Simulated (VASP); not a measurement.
# CoO (I4/mmm) in VASP: single point with PBE+U

Aim: the single point of CoO with PBE+U.

Everything below comes from runs of VASP 6.6.1. Logs are shortened: lines on timing, memory, paths and dates and some standing lists are left out, and cuts for length are marked.

## Step 1: The cell of the first run

Symmetry: I4/mmm, No. 139, tetragonal system. Conventional cell: a = 3.016 Å, b = 3.016 Å, c = 4.214 Å, α = 90.00°, β = 90.00°, γ = 90.00°. Within 2.8 Å of Co (site symmetry 4/mmm) lie 6 O at 2.11 to 2.13 Å. O (site symmetry 4/mmm) has 6 Co at 2.11 to 2.13 Å within 2.8 Å.

## Step 2: Single point, PBE+U

INCAR

```
SYSTEM = CoO
ALGO = Normal
EDIFF = 1E-6
ENCUT = 700
GGA = PE
GGA_COMPAT = .False.
ISIF = 2
ISMEAR = 0
LASPH = .True.
LCHARG = .False.
LDAU = .True.
LDAUJ = 0 0
LDAUL = 2 -1
LDAUPRINT = 1
LDAUTYPE = 2
LDAUU = 3.32 0
LMAXMIX = 4
LREAL = .False.
LWAVE = .False.
NBANDS = 18
NELM = 200
PREC = Accurate
SIGMA = 0.02
```

KPOINTS

```
k-points
0
Gamma
  12 12 12
  0 0 0
```

POSCAR

```
CoO
1.0
   -1.5080001529      1.5080001529      2.1072499549
    1.5080001529     -1.5080001529      2.1072499549
    1.5080001529      1.5080001529     -2.1072499549
Co O
1 1
Direct
    0.0000000000      0.0000000000      0.0000000000
    0.5000000000      0.5000000000      0.0000000000
```

Potentials or basis: VASP PAW PBE potentials, release 64 (Co_sv, O).

On the command line:

```bash
cat potpaw_PBE.64/Co_sv/POTCAR potpaw_PBE.64/O/POTCAR > POTCAR
mpirun -np 1 vasp_std > vasp.out
```

OUTCAR:

```text
SYSTEM = CoO
   EDIFF = 1E-6
   ENCUT = 700
   GGA = PE
   ISIF = 2
   ISMEAR = 0
   LASPH = .True.
   LREAL = .False.
   NELM = 200
   PREC = Accurate

 ion  position               nearest neighbor table
   1  0.000  0.000  0.000-   2 2.11   2 2.11   2 2.13   2 2.13   2 2.13   2 2.13
   2  0.500  0.500  0.000-   1 2.11   1 2.11   1 2.13   1 2.13   1 2.13   1 2.13

  LATTYP: Found a body centered tetragonal cell.
 ALAT       =     3.0160003058
 C/A-ratio  =     1.3973804650

  Lattice vectors:

 A1 = (  -1.5080001529,   1.5080001529,   2.1072499549)
 A2 = (   1.5080001529,  -1.5080001529,   2.1072499549)
 A3 = (   1.5080001529,   1.5080001529,  -2.1072499549)

Analysis of symmetry for initial positions (statically):
=====================================================================
 Subroutine PRICEL returns:
 Original cell was already a primitive cell.

 Routine SETGRP: Setting up the symmetry group for a
 body centered tetragonal supercell.

 Subroutine GETGRP returns: Found 16 space group operations
 (whereof 16 operations were pure point group operations)
 out of a pool of 16 trial point group operations.

The static configuration has the point symmetry D_4h.

Analysis of symmetry for dynamics (positions and initial velocities):
=====================================================================
 Subroutine PRICEL returns:
 Original cell was already a primitive cell.

 Routine SETGRP: Setting up the symmetry group for a
 body centered tetragonal supercell.

 Subroutine GETGRP returns: Found 16 space group operations
 (whereof 16 operations were pure point group operations)
 out of a pool of 16 trial point group operations.

The dynamic configuration has the point symmetry D_4h.

 Subroutine INISYM returns: Found 16 space group operations
 (whereof 16 operations are pure point group operations),
 and found     1 'primitive' translations

----------------------------------------------------------------------------------------

                                     Primitive cell

  volume of cell :      19.1681

  direct lattice vectors                    reciprocal lattice vectors
    -1.508000153  1.508000153  2.107249955     0.000000000  0.331564953  0.237276076
     1.508000153 -1.508000153  2.107249955     0.331564953  0.000000000  0.237276076
     1.508000153  1.508000153 -2.107249955     0.331564953  0.331564953  0.000000000

  length of vectors
     2.998104617  2.998104617  2.998104617     0.407719578  0.407719578  0.468903654

  position of ions in fractional coordinates (direct lattice)
     0.000000000  0.000000000  0.000000000
     0.500000000  0.500000000  0.000000000

  ion indices of the primitive-cell ions
   primitive index   ion index
                 1           1
                 2           2

----------------------------------------------------------------------------------------

 KPOINTS: k-points

Automatic generation of k-mesh.
 Grid dimensions read from file:
 generate k-points for:   12   12   12

 Generating k-lattice:

  Cartesian coordinates                     Fractional coordinates (reciprocal lattice)
     0.000000000  0.027630413  0.019773006     0.083333333 -0.000000000  0.000000000
     0.027630413  0.000000000  0.019773006    -0.000000000  0.083333333  0.000000000
     0.027630413  0.027630413  0.000000000     0.000000000  0.000000000  0.083333333

  Length of vectors
     0.033976631  0.033976631  0.039075304

  Shift w.r.t. Gamma in fractional coordinates (k-lattice)
     0.000000000  0.000000000  0.000000000

 Subroutine IBZKPT returns following result:
 ===========================================
[... 36 lines left out ...]
   NGX,Y,Z   is equivalent  to a cutoff of  15.53, 15.53, 15.53 a.u.
   NGXF,Y,Z  is equivalent  to a cutoff of  31.05, 31.05, 31.05 a.u.
 SYSTEM =  CoO
   PREC   = accura    normal or accurate (medium, high low for compatibility)
   ISTART =      0    job   : 0-new  1-cont  2-samecut
   ICHARG =      2    charge: 1-file 2-atom 10-const
   ISPIN  =      1    spin polarized calculation?
   LNONCOLLINEAR =      F non collinear calculations
   LSORBIT =      F    spin-orbit coupling
   LASPH  =      T    aspherical Exc in radial PAW
   ENCUT  =  700.0 eV  51.45 Ry    7.17 a.u.   6.47  6.47  6.47*2*pi/ulx,y,z
   NELM   =    200;   NELMIN=  2; NELMDL= -5     # of ELM steps
   EDIFF  = 0.1E-05   stopping-criterion for ELM
   LREAL  =      F    real-space projection
   EDIFFG = 0.1E-04   stopping-criterion for IOM
   NSW    =      0    number of steps for IOM
   IBRION =     -1    ionic relax: 0-MD 1-quasi-New 2-CG
   NFREE  =      0    steps in history (QN), initial steepest desc. (CG)
   ISIF   =      2    stress and relaxation
   ISYM   =      2    0-nonsym 1-usesym 2-fastsym
   POTIM  = 0.5000    time-step for ionic-motion
   TEBEG  =    0.0;   TEEND  =   0.0 temperature during run
   PSTRESS=    0.0 pullay stress
   NELECT =      23.0000    total number of electrons
   NUPDOWN=      -1.0000    fix difference up-down
   EMIN   =  10.00;   EMAX   =-10.00  energy-range for DOS
   EFERMI =   0.00;   METHOD = LEGACY
   ISMEAR =     0;   SIGMA  =   0.02  broadening in eV -4-tet -1-fermi 0-gaus
   EFERMI_NEDOS =   21; number of points for ismear=-14 and -15
   IALGO  =     38    algorithm
   IMIX   =      4    mixing-type and parameters
     AMIX     =   0.40;   BMIX     =  1.00
     AMIX_MAG =   1.60;   BMIX_MAG =  1.00
  volume/ion in A,a.u.               =       9.58        64.68
  Fermi-wavevector in a.u.,A,eV,Ry     =   1.739634  3.287431 41.175662  3.026326
  Thomas-Fermi vector in A             =   2.812437
   LORBIT       =      0    0 simple, 1 ext, 2 COOP (PROOUT), +10 PAW based schemes
 LDA+U is selected, type is set to LDAUTYPE =  2
   angular momentum for each species LDAUL =     2   -1
   U (eV)           for each species LDAUU =   3.3  0.0
   J (eV)           for each species LDAUJ =   0.0  0.0
   GGA     = PE    functional components
   LHFCALC =     F    Hartree Fock is set to
   AEXX    =    0.0000 exact exchange contribution
   IVDW    =     0    specifies the selected vdW correction
   LEPSILON=     F    determine dielectric tensor
   LRPA    =     F    only Hartree local field effects (RPA)
 non-spin polarized calculation
 Gauss-broadening in eV      SIGMA  =   0.02
  energy-cutoff  :      700.00
  volume of cell :       19.17
 maximum number of plane-waves:       845
 NGX is ok and might be reduce to    28
   NGX = 13   NGY = 13   NGZ = 13

atom =   1  type =  1  l = 2

 onsite density matrix

spin component  1

  0.3679 -0.0000  0.0000  0.0000 -0.0000
 -0.0000  0.9092  0.0000  0.0000  0.0000
  0.0000  0.0000  0.3345 -0.0000  0.0000
  0.0000  0.0000 -0.0000  0.9092  0.0000
 -0.0000  0.0000  0.0000  0.0000  0.9083

spin component  2

  0.3679 -0.0000  0.0000  0.0000 -0.0000
 -0.0000  0.9092  0.0000  0.0000  0.0000
  0.0000  0.0000  0.3345 -0.0000  0.0000
  0.0000  0.0000 -0.0000  0.9092  0.0000
 -0.0000  0.0000  0.0000  0.0000  0.9083

 occupancies and eigenvectors

  o =  0.3345  v =  0.0000 -0.0000 -1.0000 -0.0000  0.0000  0.0000  0.0000  0.0000  0.0000  0.0000      0.0000  0.0000  0.0000  0.0000  0.0000  0.0000  0.0000  0.0000  0.0000  0.0000
  o =  0.3345  v =  0.0000  0.0000  0.0000  0.0000  0.0000  0.0000 -0.0000 -1.0000 -0.0000  0.0000      0.0000  0.0000  0.0000  0.0000  0.0000  0.0000  0.0000  0.0000  0.0000  0.0000
  o =  0.3679  v =  1.0000  0.0000  0.0000  0.0000  0.0000  0.0000  0.0000  0.0000  0.0000  0.0000      0.0000  0.0000  0.0000  0.0000  0.0000  0.0000  0.0000  0.0000  0.0000  0.0000
  o =  0.3679  v =  0.0000  0.0000  0.0000  0.0000  0.0000  1.0000  0.0000  0.0000  0.0000  0.0000      0.0000  0.0000  0.0000  0.0000  0.0000  0.0000  0.0000  0.0000  0.0000  0.0000
  o =  0.9083  v =  0.0000  0.0000  0.0000  0.0000  0.0000  0.0000 -0.0000  0.0000  0.0000 -1.0000      0.0000  0.0000  0.0000  0.0000  0.0000  0.0000  0.0000  0.0000  0.0000  0.0000
  o =  0.9083  v =  0.0000 -0.0000  0.0000  0.0000 -1.0000  0.0000  0.0000  0.0000  0.0000  0.0000      0.0000  0.0000  0.0000  0.0000  0.0000  0.0000  0.0000  0.0000  0.0000  0.0000
  o =  0.9092  v =  0.0000  0.1962  0.0000 -0.9806 -0.0000  0.0000  0.0000  0.0000  0.0000  0.0000      0.0000  0.0000  0.0000  0.0000  0.0000  0.0000  0.0000  0.0000  0.0000  0.0000
  o =  0.9092  v =  0.0000  0.0000  0.0000  0.0000  0.0000  0.0000  0.1962  0.0000 -0.9806 -0.0000      0.0000  0.0000  0.0000  0.0000  0.0000  0.0000  0.0000  0.0000  0.0000  0.0000
  o =  0.9092  v =  0.0000 -0.9806 -0.0000 -0.1962  0.0000  0.0000  0.0000  0.0000  0.0000  0.0000      0.0000  0.0000  0.0000  0.0000  0.0000  0.0000  0.0000  0.0000  0.0000  0.0000
  o =  0.9092  v =  0.0000  0.0000  0.0000  0.0000  0.0000  0.0000 -0.9806 -0.0000 -0.1962  0.0000      0.0000  0.0000  0.0000  0.0000  0.0000  0.0000  0.0000  0.0000  0.0000  0.0000

 number of electron      23.0000007 magnetization

 Free energy of the ion-electron system (eV)
  ---------------------------------------------------
  ext. energy  EPLUGINS =         0.00000000
  ---------------------------------------------------
  free energy    TOTEN  =       -10.18392051 eV

  energy without entropy =      -10.18331066  energy(sigma->0) =      -10.18361558

 E-fermi :   9.2109     XC(G=0): -12.6956

 val. band max:        9.2099619782   @ k =  -0.2500  -0.3333   0.0833
 cond. band min:       9.2149841533   @ k =   0.3333   0.3333   0.0833
 fundamental gap:      0.0050221751
 Fermi energy:         9.2108725524

 k-point     1 :       0.0000    0.0000    0.0000
  band No.  band energies     occupation
      1     -85.7260      2.00000
      2     -49.0871      2.00000
      3     -48.9944      2.00000
      4     -48.9943      2.00000
      5     -11.4475      2.00000
      6       5.5773      2.00000
[... 481 lines left out ...]
      5     -10.4030      2.00000
      6       1.6836      2.00000
[... 10 lines left out ...]
     17      23.9751      0.00000
     18      28.2285      0.00000

 [... further k-points ...]

------------------------ aborting loop because EDIFF is reached ----------------------------------------

  FORCE on cell =-STRESS in cart. coord.  units (eV):
  Direction    XX          YY          ZZ          XY          YZ          ZX
  --------------------------------------------------------------------------------------
  -------------------------------------------------------------------------------------
  Total       -2.1784116     -2.1784116     -2.2234110      0.0000000     -0.0000000     -0.0000000
  in kB     -182.0839657   -182.0839657   -185.8452701      0.0000000     -0.0000000     -0.0000000
  external PRESSURE =    -183.3377338 kB  Pullay stress =       0.0000000 kB

 VOLUME and BASIS-vectors are now :
 -----------------------------------------------------------------------------
  energy-cutoff  :      700.00
  volume of cell :       19.17
      direct lattice vectors                 reciprocal lattice vectors
    -1.508000153  1.508000153  2.107249955     0.000000000  0.331564953  0.237276076
     1.508000153 -1.508000153  2.107249955     0.331564953  0.000000000  0.237276076
     1.508000153  1.508000153 -2.107249955     0.331564953  0.331564953  0.000000000

 POSITION                                       TOTAL-FORCE (eV/Angst)
 -----------------------------------------------------------------------------------
      0.00000      0.00000      0.00000         0.000000      0.000000     -0.000000
      0.00000      0.00000      2.10725        -0.000000     -0.000000      0.000000
 -----------------------------------------------------------------------------------
    total drift:                                0.000000     -0.000000     -0.000000

  FREE ENERGIE OF THE ION-ELECTRON SYSTEM (eV)
  ---------------------------------------------------
  free  energy   TOTEN  =       -10.1839205076 eV

  energy  without entropy=      -10.1833106617  energy(sigma->0) =      -10.18361558
```

Run time: 1.7 min. Hardware: 1 thread of AMD EPYC 7R43 (Zen 3), shared host; peak memory 0.18 GiB.

Results:

```
Free energy            : -10.1839 eV
Pressure               : -18.3 GPa
Band gap on the k mesh : zero (an odd number of electrons rules out a gap without spin polarisation)
```

Eigenvalues of the final occupation matrices:
```csv
site,spin,trace,eigenvalues
site 1 d,1,3.43,0.33 0.37 0.91 0.91 0.91
site 1 d,2,3.43,0.33 0.37 0.91 0.91 0.91
```

Caveat: the cell stands under tension; an odd number of electrons without spin polarisation forces a metal; a magnetic or distorted state may lie lower; the run has no spin polarisation; U without spin polarisation on a metal has little footing. Spin polarisation is off, so any magnetic state and its effect on volume and gap are missing.
